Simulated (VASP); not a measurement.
Set up this calculation in VASP 6.6.1, as the native input.

```yaml
Task: single point
Functional: LDA
Potentials_or_basis: VASP PAW LDA potentials, release 64 (Ni, O)
Cutoff: 600 eV
k_mesh: 8 × 8 × 8
Occupations: gaussian, width 0.05 eV
Spin: collinear spin, ferromagnetic start
Starting_moments: "[2.0, 0.0] μB"
Hubbard_terms: Ni d U = 1.0 eV
Dipole_correction: no
Further_INCAR_settings: ALGO = Normal; EDIFF = 1e-06; NBANDS = 19
```

The structure of NiO lies in POSCAR:

```
NiO
1.0
    0.0000000000      2.0913095100      2.0913095100
    2.0913095100      0.0000000000      2.0913095100
    2.0913095100      2.0913095100      0.0000000000
Ni O
1 1
Direct
    0.0000000000      0.0000000000      0.0000000000
    0.5000000000      0.5000000000      0.5000000000
```

These files were run (other wordings do the same):

INCAR

```
SYSTEM = NiO
ALGO     = Normal         ! electronic algorithm
EDIFF    = 1E-6           ! SCF threshold, eV
ENCUT    = 600            ! plane-wave cutoff, eV
GGA      = CA             ! functional
GGA_COMPAT= .False.      
ISIF     = 2              ! what is computed and relaxed
ISMEAR   = 0              ! smearing method
ISPIN    = 2              ! spin polarisation
LASPH    = .True.         ! aspherical terms in the spheres
LCHARG   = .True.         ! write CHGCAR
LDAU     = .True.         ! DFT+U
LDAUJ    = 0 0          
LDAUL    = 2 -1           ! shell
LDAUPRINT= 1            
LDAUTYPE = 2            
LDAUU    = 1 0            ! U, eV
LELF     = .True.         ! ELF
LMAXMIX  = 4              ! l up to which the mixer works
LORBIT   = 11             ! projections on sites
LREAL    = .False.        ! projectors in reciprocal space
LVHAR    = .True.       
LWAVE    = .False.        ! write WAVECAR
MAGMOM   = 2 0            ! initial moments
NBANDS   = 19             ! bands
NELM     = 200            ! most SCF steps
PREC     = Accurate       ! precision mode
SIGMA    = 0.05           ! smearing width, eV
```

KPOINTS

```
k-points
0
Gamma
  8 8 8
  0 0 0
```

Potentials or basis: VASP PAW LDA potentials, release 64 (Ni, O).

Run with:

```sh
$ cat potpaw_LDA.64/Ni/POTCAR potpaw_LDA.64/O/POTCAR > POTCAR
$ mpirun -np 1 vasp_std > vasp.out
```

Results of the run:

- Pressure: -19.1 GPa
- Net moment: 1.30 μB per cell
- Site moments: Ni +1.10; O +0.17 μB
- Valence electrons inside the program's atomic spheres: Ni 9.05; O 4.91

Caveat: the cell stands under tension; a cell with one magnetic atom can't hold antiferromagnetic order, which such compounds often take.

It took 22 s on 1 thread of Intel(R) Xeon(R) Processor (Emerald Rapids), with other jobs on the host, peak memory 0.15 GiB.
